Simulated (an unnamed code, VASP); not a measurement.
**Ta4C3 in VASP and in the unnamed code**

```
CELL_PARAMETERS angstrom
4.40260 0.00000 0.03302
0.00000 4.40260 0.00000
0.03302 0.00000 4.40260
ATOMIC_POSITIONS crystal
Ta 0.00000 0.50000 0.50000
Ta 0.50000 0.00000 0.50000
Ta 0.50000 0.50000 0.00000
Ta 0.00000 0.00000 0.00000
C 0.50000 0.00000 0.00000
C 0.00000 0.50000 0.00000
C 0.00000 0.00000 0.50000
```

Change from the starting cell: strain +0.0150 x Voigt [0, 0, 0, 0, 1, 0], atoms carried along.

Alike in both runs: task single point; functional PBEsol; k mesh 10 × 10 × 10; occupations gaussian, width 0.15 eV; no spin polarisation.

|  | VASP | unnamed code |
| --- | --- | --- |
| version | VASP 6.6.1 | unnamed code |
| potentials or method | VASP PAW PBE potentials, release 64 (Ta_pv, C) | scalar-relativistic, plane waves, PAW |
| plane-wave cutoff (eV) | 520 | 420 |
| valence electrons in the cell | 56 | 64 |

VASP gave:

* gap on the k mesh at the Fermi level (eV): none
* pressure (GPa): 0.7
* traceless stress, the component that is largest in VASP (GPa): -1.81

Task: What did the unnamed code give for the same quantities?

Result: gap on the k mesh at the Fermi level (eV): none; pressure (GPa): 0.1; traceless stress, the component that is largest in VASP (GPa): -1.81.

VASP's potentials were made for PBE, not for PBEsol. A gap of «none» marks a metal or a gap that the smearing closes. The functional is the same, so the differences come from potentials, cutoffs and numerics. VASP's potentials hold 56 valence electrons a cell and the unnamed code's 64, so a difference there can come from the potentials and not from the codes.

Spin-orbit coupling is off throughout.

Run times:

|  | VASP | unnamed code |
| --- | --- | --- |
| wall time | not given | 25 s |
| run on | 1 core | 2 threads |
| processor | AMD EPYC 9R45 (Zen 5) | Intel Xeon Platinum 8259CL (Skylake/Cascade Lake) |
| launch command | `mpirun -np 1 vasp_std > vasp.out` | `dft run input.yaml --threads 2 --pin off --max-ram 5120MiB --backend cpu --events-out ev --progress --plain --runs-dir out` |

Each time is that of a single run on a shared host, so it is rough. A time includes anything else that the run computed. The unnamed code was a development build. These times show the scale of the cost.
